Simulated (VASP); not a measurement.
Write the native input for VASP 6.6.1 that does the following.

```
Task                   : relaxation of cell and atoms
Functional             : PBE
Potentials or basis    : VASP PAW PBE potentials, release 64 (Sb, O)
Cutoff                 : 600 eV
k mesh                 : 4 × 4 × 4
Occupations            : gaussian, width 0.1 eV
Spin                   : no spin polarisation
Dipole correction      : no
Further INCAR settings : ALGO = Normal; EDIFF = 1e-06; IBRION = 2; EDIFFG = -0.04; NSW = 90; ISIF = 3
```

The structure of Sb5O lies in POSCAR:

```
Sb5O
1.0
    0.0000000000      4.2041985000      4.2041985000
    4.2041985000      0.0000000000      4.2041985000
    4.2041985000      4.2041985000      0.0000000000
Sb O
5 1
Direct
    0.2500000000      0.2500000000      0.2500000000
    0.1250000000      0.6250000000      0.6250000000
    0.6250000000      0.6250000000      0.6250000000
    0.6250000000      0.1250000000      0.6250000000
    0.6250000000      0.6250000000      0.1250000000
    0.0000000000      0.0000000000      0.0000000000
```

The cell was generated, and may not be a known phase.

One way to write it, as run:

INCAR

```
PREC = Accurate
ENCUT = 600
EDIFF = 1E-6
ISMEAR = 0
SIGMA = 0.1
LREAL = False
LASPH = True
NELM = 60
ALGO = Normal
ISIF = 3
LWAVE = False
LCHARG = False
GGA = PE
IBRION = 2
NSW = 90
EDIFFG = -0.04
```

KPOINTS

```
Automatic mesh
0
Gamma
  4 4 4
```

Potentials or basis: VASP PAW PBE potentials, release 64 (Sb, O).

Command:

```bash
$ cat potpaw_PBE.64/Sb/POTCAR potpaw_PBE.64/O/POTCAR > POTCAR
$ mpirun -np 1 vasp_std > vasp.out
```

It gave:

| Item | Value |
| --- | --- |
| Relaxed volume | 26.65 Å³/atom |
| Relaxed cell | a = 6.092 Å, b = 6.092 Å, c = 6.092 Å, α = 60.00°, β = 60.00°, γ = 60.00° |
| Space group after relaxing (to 0.1 Å) | F-43m (No. 216) |
| Energy gained by relaxing | 29.1 meV/atom |
| Ionic steps | 5 |
| Pressure after relaxing | 0.2 GPa |
| Band gap on the k mesh | zero (an odd number of electrons rules out a gap without spin polarisation) |

Caveat: spin-orbit coupling is left out, which moves the levels of the heavy elements; an odd number of electrons without spin polarisation forces a metal; a magnetic or distorted state may lie lower.

Run time: 2.4 min on 1 thread of Intel Xeon 8481C, with other jobs on the host, peak memory 0.34 GiB.
